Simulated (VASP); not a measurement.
# LiBe (Pm-3m) in VASP: notebook

The runs below take LiBe through relaxation of cell and atoms, single point, with PBE.

Everything below comes from runs of VASP 6.6.1. Logs are shortened: lines on timing, memory, paths and dates and some standing lists are left out, and cuts for length are marked.

**1. The cell of the first run**

It takes space group Pm-3m (No. 221, cubic). Conventional cell: a = 2.810 Å, b = 2.810 Å, c = 2.810 Å, α = 90.00°, β = 90.00°, γ = 90.00°. Within 3.2 Å of Li (site symmetry m-3m) lie 8 Be at 2.43 Å and 6 Li at 2.81 Å. Be (site symmetry m-3m) has 8 Li at 2.43 Å and 6 Be at 2.81 Å within 3.2 Å.

**2. Relaxation of cell and atoms, PBE, target pressure 20 GPa, at which the enthalpy is minimised**

The input, INCAR:

```
PREC = Accurate
ENCUT = 600
EDIFF = 1E-6
ISMEAR = -1
SIGMA = 0.1
LREAL = False
LASPH = True
NELM = 60
ALGO = Normal
ISIF = 3
LWAVE = False
LCHARG = False
GGA = PE
IBRION = 2
NSW = 80
EDIFFG = -0.03
PSTRESS = 200.0
```

The input, KPOINTS:

```
regular mesh
0
Gamma
  16 16 16
```

The input, POSCAR:

```
LiBe
1.0
    2.8100000000      0.0000000000      0.0000000000
    0.0000000000      2.8100000000      0.0000000000
    0.0000000000      0.0000000000      2.8100000000
Li Be
1 1
Direct
    0.0000000000      0.0000000000      0.0000000000
    0.5000000000      0.5000000000      0.5000000000
```

Potentials or basis: VASP PAW PBE potentials, release 64 (Li_sv, Be).

On the command line:

```console
cat potpaw_PBE.64/Li_sv/POTCAR potpaw_PBE.64/Be/POTCAR > POTCAR
mpirun -np 1 vasp_std > vasp.out
```

OUTCAR:

```text
PREC = Accurate
   ENCUT = 600
   EDIFF = 1E-6
   ISMEAR = -1
   LREAL = False
   LASPH = True
   NELM = 60
   ISIF = 3
   GGA = PE
   IBRION = 2
   NSW = 80
   EDIFFG = -0.03
   PSTRESS = 200.0

 ion  position               nearest neighbor table
   1  0.000  0.000  0.000-   2 2.43   2 2.43   2 2.43   2 2.43   2 2.43   2 2.43   2 2.43   2 2.43

   2  0.500  0.500  0.500-   1 2.43   1 2.43   1 2.43   1 2.43   1 2.43   1 2.43   1 2.43   1 2.43

  LATTYP: Found a simple cubic cell.
 ALAT       =     2.8100000000

  Lattice vectors:

 A1 = (   2.8100000000,   0.0000000000,   0.0000000000)
 A2 = (   0.0000000000,   2.8100000000,   0.0000000000)
 A3 = (   0.0000000000,   0.0000000000,   2.8100000000)

Analysis of symmetry for initial positions (statically):
=====================================================================
 Subroutine PRICEL returns:
 Original cell was already a primitive cell.

 Routine SETGRP: Setting up the symmetry group for a
 simple cubic supercell.

 Subroutine GETGRP returns: Found 48 space group operations
 (whereof 48 operations were pure point group operations)
 out of a pool of 48 trial point group operations.

The static configuration has the point symmetry O_h .

Analysis of symmetry for dynamics (positions and initial velocities):
=====================================================================
 Subroutine PRICEL returns:
 Original cell was already a primitive cell.

 Routine SETGRP: Setting up the symmetry group for a
 simple cubic supercell.

 Subroutine GETGRP returns: Found 48 space group operations
 (whereof 48 operations were pure point group operations)
 out of a pool of 48 trial point group operations.

The dynamic configuration has the point symmetry O_h .

 Subroutine INISYM returns: Found 48 space group operations
 (whereof 48 operations are pure point group operations),
 and found     1 'primitive' translations

----------------------------------------------------------------------------------------

                                     Primitive cell

  volume of cell :      22.1880

  direct lattice vectors                    reciprocal lattice vectors
     2.810000000  0.000000000  0.000000000     0.355871886  0.000000000  0.000000000
     0.000000000  2.810000000  0.000000000     0.000000000  0.355871886  0.000000000
     0.000000000  0.000000000  2.810000000     0.000000000  0.000000000  0.355871886

  length of vectors
     2.810000000  2.810000000  2.810000000     0.355871886  0.355871886  0.355871886

  position of ions in fractional coordinates (direct lattice)
     0.000000000  0.000000000  0.000000000
     0.500000000  0.500000000  0.500000000

  ion indices of the primitive-cell ions
   primitive index   ion index
                 1           1
                 2           2

----------------------------------------------------------------------------------------

 KPOINTS: regular mesh

Automatic generation of k-mesh.
 Grid dimensions read from file:
 generate k-points for:   16   16   16

 Generating k-lattice:

  Cartesian coordinates                     Fractional coordinates (reciprocal lattice)
     0.022241993  0.000000000  0.000000000     0.062500000  0.000000000  0.000000000
     0.000000000  0.022241993  0.000000000     0.000000000  0.062500000  0.000000000
     0.000000000  0.000000000  0.022241993     0.000000000  0.000000000  0.062500000

  Length of vectors
     0.022241993  0.022241993  0.022241993

  Shift w.r.t. Gamma in fractional coordinates (k-lattice)
     0.000000000  0.000000000  0.000000000

 Subroutine IBZKPT returns following result:
 ===========================================

 Found    165 irreducible k-points:

 Following reciprocal coordinates:
            Coordinates               Weight
  0.000000  0.000000  0.000000      1.000000
  0.062500  0.000000  0.000000      6.000000
  0.125000  0.000000  0.000000      6.000000
  0.187500  0.000000  0.000000      6.000000
  0.250000  0.000000  0.000000      6.000000
  0.312500  0.000000  0.000000      6.000000
[... 16 lines left out ...]
  0.437500  0.125000  0.000000     24.000000
  0.500000  0.125000  0.000000     12.000000
 [... further k-points ...]
   k-points           NKPTS =    165   k-points in BZ     NKDIM =    165   number of bands    NBANDS=      6
   number of dos      NEDOS =    301   number of ions     NIONS =      2
   total plane-waves  NPLWV =  13824
   dimension x,y,z NGX =    24 NGY =   24 NGZ =   24
   dimension x,y,z NGXF=    48 NGYF=   48 NGZF=   48
   ions per type =               1   1
   NGX,Y,Z   is equivalent  to a cutoff of  14.20, 14.20, 14.20 a.u.
   NGXF,Y,Z  is equivalent  to a cutoff of  28.40, 28.40, 28.40 a.u.
 SYSTEM =  unknown system
   PREC   = accura    normal or accurate (medium, high low for compatibility)
   ISTART =      0    job   : 0-new  1-cont  2-samecut
   ICHARG =      2    charge: 1-file 2-atom 10-const
   ISPIN  =      1    spin polarized calculation?
   LNONCOLLINEAR =      F non collinear calculations
   LSORBIT =      F    spin-orbit coupling
   LASPH  =      T    aspherical Exc in radial PAW
   ENCUT  =  600.0 eV  44.10 Ry    6.64 a.u.   5.61  5.61  5.61*2*pi/ulx,y,z
   NELM   =     60;   NELMIN=  2; NELMDL= -5     # of ELM steps
   EDIFF  = 0.1E-05   stopping-criterion for ELM
   LREAL  =      F    real-space projection
   EDIFFG = -.3E-01   stopping-criterion for IOM
   NSW    =     80    number of steps for IOM
   IBRION =      2    ionic relax: 0-MD 1-quasi-New 2-CG
   NFREE  =      1    steps in history (QN), initial steepest desc. (CG)
   ISIF   =      3    stress and relaxation
   ISYM   =      2    0-nonsym 1-usesym 2-fastsym
   POTIM  = 0.5000    time-step for ionic-motion
   TEBEG  =    0.0;   TEEND  =   0.0 temperature during run
   PSTRESS=  200.0 pullay stress
   NELECT =       5.0000    total number of electrons
   NUPDOWN=      -1.0000    fix difference up-down
   EMIN   =  10.00;   EMAX   =-10.00  energy-range for DOS
   EFERMI =   0.00;   METHOD = LEGACY
   ISMEAR =    -1;   SIGMA  =   0.10  broadening in eV -4-tet -1-fermi 0-gaus
   EFERMI_NEDOS =   21; number of points for ismear=-14 and -15
   IALGO  =     38    algorithm
   IMIX   =      4    mixing-type and parameters
     AMIX     =   0.40;   BMIX     =  1.00
     AMIX_MAG =   1.60;   BMIX_MAG =  1.00
  volume/ion in A,a.u.               =      11.09        74.87
  Fermi-wavevector in a.u.,A,eV,Ry     =   0.996227  1.882597 13.503363  0.992469
  Thomas-Fermi vector in A             =   2.128302
   LORBIT       =      0    0 simple, 1 ext, 2 COOP (PROOUT), +10 PAW based schemes
   GGA     = PE    functional components
   LHFCALC =     F    Hartree Fock is set to
   AEXX    =    0.0000 exact exchange contribution
   IVDW    =     0    specifies the selected vdW correction
   LEPSILON=     F    determine dielectric tensor
   LRPA    =     F    only Hartree local field effects (RPA)
 conjugate gradient relaxation of ions
 non-spin polarized calculation
  energy-cutoff  :      600.00
  volume of cell :       22.19
 maximum number of plane-waves:       756
 NGX is ok and might be reduce to    24

--------------------------------------- Ionic step        1  -------------------------------------------

 number of electron       5.0000007 magnetization

 Free energy of the ion-electron system (eV)
  ---------------------------------------------------
  ext. energy  EPLUGINS =         0.00000000
  ---------------------------------------------------
  free energy    TOTEN  =        -4.95637622 eV

  energy without entropy =       -4.93946067  energy(sigma->0) =       -4.94791844

------------------------ aborting loop because EDIFF is reached ----------------------------------------

  FORCE on cell =-STRESS in cart. coord.  units (eV):
  Direction    XX          YY          ZZ          XY          YZ          ZX
  --------------------------------------------------------------------------------------
  -------------------------------------------------------------------------------------
  Total        0.0299805      0.0299805      0.0299805     -0.0000000      0.0000000     -0.0000000
  in kB        2.1648662      2.1648662      2.1648662     -0.0000000      0.0000000     -0.0000000
  external PRESSURE =    -197.8351338 kB  Pullay stress =     200.0000000 kB

 VOLUME and BASIS-vectors are now :
 -----------------------------------------------------------------------------
  energy-cutoff  :      600.00
  volume of cell :       22.19
      direct lattice vectors                 reciprocal lattice vectors
     2.810000000  0.000000000  0.000000000     0.355871886  0.000000000  0.000000000
     0.000000000  2.810000000  0.000000000     0.000000000  0.355871886  0.000000000
     0.000000000  0.000000000  2.810000000     0.000000000  0.000000000  0.355871886
[... 84 lines left out ...]
  FREE ENERGIE OF THE ION-ELECTRON SYSTEM (eV)
  ---------------------------------------------------
  free  energy   TOTEN  =        -4.7080947265 eV

  energy  without entropy=       -4.6939730927  energy(sigma->0) =       -4.70103391

  enthalpy is  TOTEN    =        -2.5488065320 eV   P V=        2.1592881946

--------------------------------------- Ionic step        4  -------------------------------------------

 number of electron       5.0000003 magnetization

 Free energy of the ion-electron system (eV)
  ---------------------------------------------------
  ext. energy  EPLUGINS =         0.00000000
  ---------------------------------------------------
  free energy    TOTEN  =        -4.69702342 eV

  energy without entropy =       -4.68294072  energy(sigma->0) =       -4.68998207

 E-fermi :   4.2900     XC(G=0):  -9.9651

 val. band max:        4.2458433822   @ k =   0.5000   0.5000   0.2500
 cond. band min:       4.3454291251   @ k =   0.3750   0.3750   0.1875
 fundamental gap:      0.0995857429
 Fermi energy:         4.2899549656

 k-point     1 :       0.0000    0.0000    0.0000
  band No.  band energies     occupation
      1     -40.0276      2.00000
      2      -2.7037      2.00000
      3      11.7794      0.00000
      4      11.7794      0.00000
      5      11.7794      0.00000
      6      16.6463      0.00000

 k-point     2 :       0.0625    0.0000    0.0000
  band No.  band energies     occupation
      1     -40.0257      2.00000
      2      -2.6515      2.00000
      3      10.9649      0.00000
      4      11.8574      0.00000
      5      11.8574      0.00000
      6      16.7335      0.00000
[... 181 lines left out ...]
 k-point    23 :       0.4375    0.1250    0.0000
  band No.  band energies     occupation
      1     -39.9731      2.00000
      2       0.0343      2.00000
      3       2.5127      2.00000
      4      13.1389      0.00000
      5      15.2701      0.00000
      6      17.6102      0.00000

 k-point    24 :       0.5000    0.1250    0.0000
  band No.  band energies     occupation
      1     -39.9713      2.00000
      2       0.4153      2.00000
      3       1.9953      2.00000
      4      13.4595      0.00000
      5      15.5607      0.00000
      6      17.1556      0.00000

 [... further k-points ...]

------------------------ aborting loop because EDIFF is reached ----------------------------------------

  FORCE on cell =-STRESS in cart. coord.  units (eV):
  Direction    XX          YY          ZZ          XY          YZ          ZX
  --------------------------------------------------------------------------------------
  -------------------------------------------------------------------------------------
  Total        2.1513969      2.1513969      2.1513969      0.0000000     -0.0000000      0.0000000
  in kB      200.3108575    200.3108575    200.3108575      0.0000000     -0.0000000      0.0000000
  external PRESSURE =       0.3108575 kB  Pullay stress =     200.0000000 kB

 VOLUME and BASIS-vectors are now :
 -----------------------------------------------------------------------------
  energy-cutoff  :      600.00
  volume of cell :       17.21
      direct lattice vectors                 reciprocal lattice vectors
     2.581718422 -0.000000000 -0.000000000     0.387338910  0.000000000  0.000000000
    -0.000000000  2.581718422  0.000000000     0.000000000  0.387338910 -0.000000000
    -0.000000000  0.000000000  2.581718422     0.000000000 -0.000000000  0.387338910

 POSITION                                       TOTAL-FORCE (eV/Angst)
 -----------------------------------------------------------------------------------
      0.00000      0.00000      0.00000        -0.000000      0.000000      0.000000
      1.29086      1.29086      1.29086         0.000000     -0.000000      0.000000
 -----------------------------------------------------------------------------------
    total drift:                                0.000000      0.000000      0.000000

  FREE ENERGIE OF THE ION-ELECTRON SYSTEM (eV)
  ---------------------------------------------------
  free  energy   TOTEN  =        -4.6970234195 eV

  energy  without entropy=       -4.6829407207  energy(sigma->0) =       -4.68998207

  enthalpy is  TOTEN    =        -2.5489652672 eV   P V=        2.1480581523

 reached required accuracy - stopping structural energy minimisation
```

Run time: 55 s. Hardware: 1 thread of Intel Xeon (Emerald Rapids), shared host; peak memory 0.16 GiB.

What came out:

| Property | Result |
| --- | --- |
| Free energy | -4.6970 eV |
| Relaxed volume | 8.60 Å³/atom |
| Relaxed cell | a = 2.582 Å, b = 2.582 Å, c = 2.582 Å, α = 90.00°, β = 90.00°, γ = 90.00° |
| Space group after relaxing (to 0.1 Å) | Pm-3m (No. 221) |
| Energy change on relaxing (the run minimises the enthalpy) | +129.7 meV/atom |
| Ionic steps | 4 |
| Pressure after relaxing | 20.0 GPa |
| Band gap on the k mesh | zero (an odd number of electrons rules out a gap without spin polarisation) |

Step by step:
| step | energy change (eV) | largest force (eV/Å) | pressure (GPa) | volume (Å³) |
| --- | --- | --- | --- | --- |
| 1 | 0.0000 | 0.0000 | 0.22 | 22.19 |
| 2 | 0.1657 | 0.0000 | 14.84 | 18.07 |
| 3 | 0.2483 | 0.0000 | 19.43 | 17.30 |
| 4 | 0.2594 | 0.0000 | 20.03 | 17.21 |

Final structure:
```
Li Be
1.0
     2.58172    0.00000    0.00000
     0.00000    2.58172    0.00000
     0.00000    0.00000    2.58172
Li Be
1 1
Direct
  0.00000 0.00000 0.00000
  0.50000 0.50000 0.50000
```

Caveat: the cutoff is under 1.25 times the usual one of these potentials, so pressure, stress and relaxed cells hold a basis-set (Pulay) error; the cell is relaxed towards a set pressure, so the run minimises the enthalpy, not the energy; the volume moved by over 15 % at a fixed basis, so the end points are rough.

**3. Single point, PBE**

This run uses another cell than the first one, of 9.55 Å³/atom.

The input, INCAR:

```
PREC     = Accurate       # precision mode
ENCUT    = 520            # plane-wave cutoff, eV
EDIFF    = 1E-7           # SCF threshold, eV
ISMEAR   = -1             # smearing method
SIGMA    = 0.1            # smearing width, eV
LREAL    = F              # projectors in reciprocal space
LASPH    = T              # aspherical terms in the spheres
NELM     = 60             # most SCF steps
ALGO     = Normal         # electronic algorithm
ISIF     = 2              # what is computed and relaxed
LWAVE    = F              # write WAVECAR
LCHARG   = F              # write CHGCAR
GGA      = PE             # functional
NBANDS   = 10             # bands
```

KPOINTS is that of step 2.

The input, POSCAR:

```
LiBe
1.0
    2.6732497420      0.0000000000      0.0000000000
    0.0000000000      2.6732497420      0.0000000000
    0.0000000000      0.0000000000      2.6732497420
Li Be
1 1
Direct
    0.0000000000      0.0000000000      0.0000000000
    0.5000000000      0.5000000000      0.5000000000
```

Potentials or basis: VASP PAW PBE potentials, release 64 (Li_sv, Be).

On the command line:

```console
cat potpaw_PBE.64/Li_sv/POTCAR potpaw_PBE.64/Be/POTCAR > POTCAR
mpirun -np 1 vasp_std > vasp.out
```

OUTCAR:

```text
PREC = Accurate
   ENCUT = 520
   EDIFF = 1E-7
   ISMEAR = -1
   LREAL = F
   LASPH = T
   NELM = 60
   ISIF = 2
   GGA = PE

 ion  position               nearest neighbor table
   1  0.000  0.000  0.000-   2 2.32   2 2.32   2 2.32   2 2.32   2 2.32   2 2.32   2 2.32   2 2.32

   2  0.500  0.500  0.500-   1 2.32   1 2.32   1 2.32   1 2.32   1 2.32   1 2.32   1 2.32   1 2.32

  LATTYP: Found a simple cubic cell.
 ALAT       =     2.6732497420

[... 498 lines left out ...]

 [... further k-points ...]

------------------------ aborting loop because EDIFF is reached ----------------------------------------

  FORCE on cell =-STRESS in cart. coord.  units (eV):
  Direction    XX          YY          ZZ          XY          YZ          ZX
  --------------------------------------------------------------------------------------
  -------------------------------------------------------------------------------------
  Total        1.1987948      1.1987948      1.1987948     -0.0000000     -0.0000000      0.0000000
  in kB      100.5395255    100.5395255    100.5395255     -0.0000000     -0.0000000      0.0000000
  external PRESSURE =     100.5395255 kB  Pullay stress =       0.0000000 kB

 VOLUME and BASIS-vectors are now :
 -----------------------------------------------------------------------------
  energy-cutoff  :      520.00
  volume of cell :       19.10
      direct lattice vectors                 reciprocal lattice vectors
     2.673249742  0.000000000  0.000000000     0.374076535  0.000000000  0.000000000
     0.000000000  2.673249742  0.000000000     0.000000000  0.374076535  0.000000000
     0.000000000  0.000000000  2.673249742     0.000000000  0.000000000  0.374076535

 POSITION                                       TOTAL-FORCE (eV/Angst)
 -----------------------------------------------------------------------------------
      0.00000      0.00000      0.00000         0.000000      0.000000      0.000000
      1.33662      1.33662      1.33662         0.000000      0.000000      0.000000
 -----------------------------------------------------------------------------------
    total drift:                                0.000000      0.000000      0.000000

  FREE ENERGIE OF THE ION-ELECTRON SYSTEM (eV)
  ---------------------------------------------------
  free  energy   TOTEN  =        -4.8635981149 eV

  energy  without entropy=       -4.8485860849  energy(sigma->0) =       -4.85609210
```

OSZICAR:

```text
N       E                     dE             d eps       ncg     rms          rms(c)
DAV:   1     0.257281158443E+01    0.25728E+01   -0.15673E+03  3308   0.404E+02
DAV:   2    -0.468295230807E+01   -0.72558E+01   -0.68410E+01  4584   0.727E+01
DAV:   3    -0.486757841943E+01   -0.18463E+00   -0.18297E+00  4224   0.841E+00
DAV:   4    -0.486968352608E+01   -0.21051E-02   -0.21038E-02  4490   0.872E-01
DAV:   5    -0.486970296816E+01   -0.19442E-04   -0.19441E-04  4158   0.623E-02    0.768E-01
DAV:   6    -0.486302060992E+01    0.66824E-02   -0.45225E-03  4816   0.355E-01    0.489E-01
DAV:   7    -0.486355179999E+01   -0.53119E-03   -0.10289E-02  3788   0.537E-01    0.974E-02
DAV:   8    -0.486359501956E+01   -0.43220E-04   -0.47182E-04  3908   0.155E-01    0.117E-02
DAV:   9    -0.486359812505E+01   -0.31055E-05   -0.15589E-05  4010   0.405E-02    0.195E-03
DAV:  10    -0.486359823338E+01   -0.10833E-06   -0.58946E-07  4658   0.594E-03    0.115E-03
DAV:  11    -0.486359811269E+01    0.12069E-06   -0.27511E-07  3694   0.430E-03    0.273E-04
DAV:  12    -0.486359811494E+01   -0.22527E-08   -0.34683E-09  2562   0.509E-04
   1 F= -.48635981E+01 E0= -.48560921E+01  d E =-.150120E-01
```

Run time: 20 s. Hardware: 1 thread of Intel Xeon 8481C, shared host; peak memory 0.14 GiB.

What came out:

```
Free energy            : -4.8636 eV
Band gap on the k mesh : zero (an odd number of electrons rules out a gap without spin polarisation)
```

Caveat: the cutoff is under 1.25 times the usual one of these potentials, so pressure, stress and relaxed cells hold a basis-set (Pulay) error.

(Continued in part 2 of 3.)

The gap in the log of VASP goes by the Fermi energy; the results here count the filled bands.